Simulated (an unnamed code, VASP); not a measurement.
# LiTaO3 in VASP and in the unnamed code

```
Li Ta O
1.0
     2.57700    1.48783    4.59433
    -2.57700    1.48783    4.59433
     0.00000   -2.97566    4.59433
Li Ta O
2 2 6
Direct
  0.28080 0.28080 0.28080
  0.78080 0.78080 0.78080
  0.00090 0.00090 0.00090
  0.50090 0.50090 0.50090
  0.11927 0.36370 0.72643
  0.72643 0.11927 0.36370
  0.36370 0.72643 0.11927
  0.22643 0.86370 0.61927
  0.86370 0.61927 0.22643
  0.61927 0.22643 0.86370
```

Alike in both runs: task single point; functional PBE; k mesh 6 × 6 × 6; no spin polarisation.

|  | VASP | unnamed code |
| --- | --- | --- |
| version | VASP 6.6.1 | unnamed code |
| potentials or method | VASP PAW PBE potentials, release 64 (Li_sv, Ta_pv, O), cutoff 750 eV | plane waves, PAW |
| occupations | gaussian, width 0.01 eV | fixed |
| valence electrons in the cell | 64 | 68 |

```tsv
	VASP	unnamed code	unnamed code less VASP
pressure (GPa)	5.8	5.2	-0.51
traceless stress, the component that is largest in VASP (GPa)	-0.08	-0.02	+0.064
```

VASP's potentials hold 64 valence electrons a cell and the unnamed code's 68, so a difference there can come from the potentials and not from the codes.

Spin-orbit coupling is off throughout.
